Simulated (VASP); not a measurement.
# GaP (P4/nmm) in VASP: notebook, part 2 of 2

VASP 6.6.1. Earlier steps stand in the parts before.

### Step 5. Relaxation of cell and atoms, PBE

Contents of INCAR:

```
SYSTEM = GaP
PREC = Accurate ; ENCUT = 600
EDIFF = 1E-6 ; ISMEAR = 0
SIGMA = 0.1 ; LREAL = .FALSE.
LASPH = .TRUE. ; NELM = 80
ALGO = Normal ; ISIF = 3
LWAVE = .FALSE. ; LCHARG = .FALSE.
GGA = PE ; IBRION = 2
NSW = 80 ; EDIFFG = -0.01
```

Contents of KPOINTS:

```
Automatic mesh
0
G
  10 10 10
  0 0 0
```

Contents of POSCAR:

```
GaP
1.0
    4.0970596247      0.0000000000      0.0000000000
    0.0000000000      4.0970596247      0.0000000000
    0.0000000000      0.0000000000      4.6583789607
Ga P
2 2
Direct
    0.5000000000      0.5000000000      0.0000000000
    0.0000000000      0.0000000000      0.0000000000
    0.5000000000      0.0000000000      0.3023582656
    0.0000000000      0.5000000000      0.6976417344
```

Potentials or basis: VASP PAW PBE potentials, release 64 (Ga_d, P).

Launch:

```sh
cat potpaw_PBE.64/Ga_d/POTCAR potpaw_PBE.64/P/POTCAR > POTCAR
mpirun -np 1 vasp_std > vasp.out
```

OUTCAR:

```text
SYSTEM = GaP
   PREC = Accurate
   ENCUT = 600
   EDIFF = 1E-6
   ISMEAR = 0
   LREAL = .FALSE.
   LASPH = .TRUE.
   NELM = 80
   ISIF = 3
   GGA = PE
   IBRION = 2
   NSW = 80
   EDIFFG = -0.01

 ion  position               nearest neighbor table
   1  0.500  0.500  0.000-   3 2.49   4 2.49   3 2.49   4 2.49   2 2.90   2 2.90   2 2.90   2 2.90

   2  0.000  0.000  0.000-   3 2.49   4 2.49   4 2.49   3 2.49   1 2.90   1 2.90   1 2.90   1 2.90

   3  0.500  0.000  0.302-   1 2.49   2 2.49   1 2.49   2 2.49
   4  0.000  0.500  0.698-   1 2.49   2 2.49   2 2.49   1 2.49

  LATTYP: Found a simple tetragonal cell.
 ALAT       =     4.0970596247
 C/A-ratio  =     1.1370054106

  Lattice vectors:

 A1 = (   4.0970596247,   0.0000000000,   0.0000000000)
 A2 = (   0.0000000000,   4.0970596247,   0.0000000000)
 A3 = (   0.0000000000,   0.0000000000,   4.6583789607)

Analysis of symmetry for initial positions (statically):
=====================================================================
 Subroutine PRICEL returns:
 Original cell was already a primitive cell.

 Routine SETGRP: Setting up the symmetry group for a
 simple tetragonal supercell.

 Subroutine GETGRP returns: Found 16 space group operations
 (whereof  8 operations were pure point group operations)
 out of a pool of 16 trial point group operations.

The static configuration has the point symmetry D_2d.
 The point group associated with its full space group is D_4h.

Analysis of symmetry for dynamics (positions and initial velocities):
=====================================================================
 Subroutine PRICEL returns:
 Original cell was already a primitive cell.

 Routine SETGRP: Setting up the symmetry group for a
 simple tetragonal supercell.

 Subroutine GETGRP returns: Found 16 space group operations
 (whereof  8 operations were pure point group operations)
[... 148 lines left out ...]

 number of electron      36.0000009 magnetization

 Free energy of the ion-electron system (eV)
  ---------------------------------------------------
  ext. energy  EPLUGINS =         0.00000000
  ---------------------------------------------------
  free energy    TOTEN  =       -16.49605887 eV

  energy without entropy =      -16.49159367  energy(sigma->0) =      -16.49382627

------------------------ aborting loop because EDIFF is reached ----------------------------------------

  FORCE on cell =-STRESS in cart. coord.  units (eV):
  Direction    XX          YY          ZZ          XY          YZ          ZX
  --------------------------------------------------------------------------------------
  -------------------------------------------------------------------------------------
  Total        0.2276173      0.2276173      0.1020586      0.0000000      0.0000000      0.0000000
  in kB        4.6637626      4.6637626      2.0911295      0.0000000      0.0000000      0.0000000
  external PRESSURE =       3.8062182 kB  Pullay stress =       0.0000000 kB
[... 95 lines left out ...]
  FREE ENERGIE OF THE ION-ELECTRON SYSTEM (eV)
  ---------------------------------------------------
  free  energy   TOTEN  =       -16.4966460769 eV

  energy  without entropy=      -16.4921734911  energy(sigma->0) =      -16.49440978

[... ionic steps 4 to 21 ...]

--------------------------------------- Ionic step       22  -------------------------------------------

 number of electron      36.0000016 magnetization

------------------------ aborting loop because EDIFF is reached ----------------------------------------
[... 71 lines left out ...]
--------------------------------------- Ionic step       24  -------------------------------------------

 number of electron      36.0000016 magnetization

 Free energy of the ion-electron system (eV)
  ---------------------------------------------------
  ext. energy  EPLUGINS =         0.00000000
  ---------------------------------------------------
  free energy    TOTEN  =       -16.49806394 eV

  energy without entropy =      -16.49380145  energy(sigma->0) =      -16.49593270

 E-fermi :   4.7831     XC(G=0): -10.0956

 val. band max:        4.7815377256   @ k =   0.1000   0.1000   0.0000
 cond. band min:       4.8068230358   @ k =   0.3000   0.0000   0.3000
 fundamental gap:      0.0252853102
 Fermi energy:         4.7830983490

 k-point     1 :       0.0000    0.0000    0.0000
  band No.  band energies     occupation
      1     -10.1707      2.00000
      2     -10.1013      2.00000
      3     -10.0010      2.00000
      4      -9.9720      2.00000
      5      -9.9720      2.00000
      6      -9.8478      2.00000
[... 589 lines left out ...]
     21       7.6358      0.00000
     22       9.4108      0.00000

 [... further k-points ...]

------------------------ aborting loop because EDIFF is reached ----------------------------------------

  FORCE on cell =-STRESS in cart. coord.  units (eV):
  Direction    XX          YY          ZZ          XY          YZ          ZX
  --------------------------------------------------------------------------------------
  -------------------------------------------------------------------------------------
  Total        0.0159266      0.0159266      0.0255774      0.0000000      0.0000000      0.0000000
  in kB        0.3208770      0.3208770      0.5153149      0.0000000      0.0000000      0.0000000
  external PRESSURE =       0.3856897 kB  Pullay stress =       0.0000000 kB
[... 19 lines left out ...]
  FREE ENERGIE OF THE ION-ELECTRON SYSTEM (eV)
  ---------------------------------------------------
  free  energy   TOTEN  =       -16.4980639431 eV

  energy  without entropy=      -16.4938014528  energy(sigma->0) =      -16.49593270

 reached required accuracy - stopping structural energy minimisation
```

OSZICAR:

```text
N       E                     dE             d eps       ncg     rms          rms(c)
DAV:   1     0.241709885383E+03    0.24171E+03   -0.19364E+04  5652   0.266E+03
[... 167 lines left out ...]
       N       E                     dE             d eps       ncg     rms          rms(c)
DAV:   1    -0.164982896445E+02   -0.31702E-03   -0.11180E-02  6566   0.111E+00    0.992E-02
DAV:   2    -0.164981244449E+02    0.16520E-03   -0.91893E-04  7756   0.439E-01    0.465E-02
DAV:   3    -0.164980700838E+02    0.54361E-04   -0.10138E-04  7840   0.133E-01    0.130E-02
DAV:   4    -0.164980652643E+02    0.48195E-05   -0.14450E-05  6298   0.383E-02    0.621E-03
DAV:   5    -0.164980639326E+02    0.13316E-05   -0.10048E-06  3416   0.123E-02    0.115E-03
DAV:   6    -0.164980639431E+02   -0.10488E-07   -0.29556E-07  2988   0.695E-03
  24 F= -.16498064E+02 E0= -.16495933E+02  d E =-.138048E-03
```

Run time: 45 min. Hardware: 1 thread of Intel Xeon Platinum 8259CL at 2.50GHz (Skylake/Cascade Lake), shared host; peak memory 0.41 GiB.

What came out:

```
Free energy                           : -16.4981 eV
Relaxed volume                        : 19.88 Å³/atom
Relaxed cell                          : a = 4.105 Å, b = 4.105 Å, c = 4.718 Å, α = 90.00°, β = 90.00°, γ = 90.00°
Space group after relaxing (to 0.1 Å) : P4/nmm (No. 129)
Energy gained by relaxing             : 0.5 meV/atom
Ionic steps                           : 24
Pressure after relaxing               : 0.0 GPa
Largest force after relaxing          : 0.008 eV/Å
Band gap on the k mesh                : zero (bands 18 and 19 overlap by 1.32 eV)
```

Forces in eV/Å, atoms in the order of the input:
```
Ga   0.000  0.000  0.000
Ga   0.000  0.000  0.000
P    0.000  0.000 -0.008
P    0.000  0.000  0.008
```

The path:
| step | energy change (eV) | largest force (eV/Å) | pressure (GPa) | volume (Å³) |
| --- | --- | --- | --- | --- |
| 1 | 0.0000 | 0.0260 | 0.38 | 78.20 |
| 2 | -0.0006 | 0.0661 | -0.14 | 78.72 |
| 3 | -0.0006 | 0.0599 | 0.04 | 78.64 |
| 4 | -0.0006 | 0.0636 | -0.12 | 78.69 |
| 5 | -0.0006 | 0.0619 | -0.01 | 78.66 |
| 6 | -0.0006 | 0.0625 | -0.08 | 78.67 |
| 7 | -0.0009 | 0.0441 | -0.05 | 78.75 |
| 8 | -0.0012 | 0.0243 | -0.02 | 78.83 |
| 9 | -0.0011 | 0.0157 | 0.04 | 79.00 |
| 10 | -0.0012 | 0.0091 | 0.02 | 78.90 |
| 11 | -0.0012 | 0.0068 | -0.02 | 78.90 |
| 12 | -0.0013 | 0.0008 | 0.10 | 78.87 |
| 13 | -0.0013 | 0.0055 | 0.17 | 78.84 |
| 14 | -0.0013 | 0.0054 | 0.15 | 78.85 |
| 15 | -0.0014 | 0.0047 | 0.12 | 78.87 |
| 16 | -0.0015 | 0.0032 | 0.11 | 78.92 |
| 17 | -0.0016 | 0.0002 | 0.19 | 79.01 |
| 18 | -0.0017 | 0.0067 | 0.18 | 79.19 |
| 19 | -0.0018 | 0.0200 | 0.05 | 79.36 |
| 20 | -0.0019 | 0.0253 | -0.03 | 79.43 |
| 21 | -0.0019 | 0.0242 | 0.03 | 79.41 |
| 22 | -0.0019 | 0.0251 | -0.02 | 79.42 |
| 23 | -0.0019 | 0.0206 | -0.02 | 79.45 |
| 24 | -0.0020 | 0.0078 | 0.04 | 79.52 |

Final structure:
```xyz
4
Lattice="4.1054 0.0000 0.0000 0.0000 4.1054 0.0000 0.0000 0.0000 4.7183" Properties=species:S:1:pos:R:3 pbc="T T T"
Ga    2.0527    2.0527    0.0000
Ga    0.0000    0.0000    0.0000
P     2.0527    0.0000    1.4023
P     0.0000    2.0527    3.3159
```

Levels at points of the mesh, in eV from the Fermi level:
```tsv
k point	band 16	band 17	band 18	band 19	band 20	band 21
(0.00, 0.00, 0.00)	-1.85	0.10	0.25	0.25	1.53	2.17
(0.50, 0.00, 0.00)	-2.15	-1.74	-1.74	1.72	1.72	4.95
(0.50, 0.50, 0.00)	-1.93	-1.69	-1.69	1.95	1.95	2.03
(0.00, 0.00, 0.50)	-1.63	-1.46	-1.06	-1.06	2.40	3.25
(0.50, 0.00, 0.50)	-1.46	-0.15	-0.15	0.78	0.78	3.65
(0.50, 0.50, 0.50)	-3.64	-3.39	-3.39	5.36	5.36	5.55
```

### Step 6. Summary

| task | cell | k mesh | cutoff (eV) | gap on the mesh (eV) | pressure (GPa) | relaxed volume (Å³/atom) |
| --- | --- | --- | --- | --- | --- | --- |
| single point | a = 4.097, b = 4.097, c = 4.658 Å, 4 atoms, atomic positions A | 6 × 6 × 6 | 520 | none | 0.3 | - |
| single point | a = 4.105, b = 4.105, c = 4.736 Å, 4 atoms, atomic positions B | 10 × 10 × 10 | 520 | none | 0.0 | - |
| relaxation of cell and atoms | relaxed from a = 4.252, b = 4.252, c = 4.286 Å, 4 atoms, atomic positions C | 6 × 6 × 6 | 600 | none | 0.2 | 19.54 |
| relaxation of cell and atoms | relaxed from a = 4.097, b = 4.097, c = 4.658 Å, 4 atoms, atomic positions A | 10 × 10 × 10 | 600 | none | 0.0 | 19.88 |

Alike in all rows: level PBE; potentials or basis VASP PAW PBE potentials, release 64 (Ga_d, P); no spin polarisation; smearing gaussian 0.1 eV.

Absolute energies hang on the potentials; compare differences alone.

The gap in the log of VASP goes by the Fermi energy; the results here count the filled bands.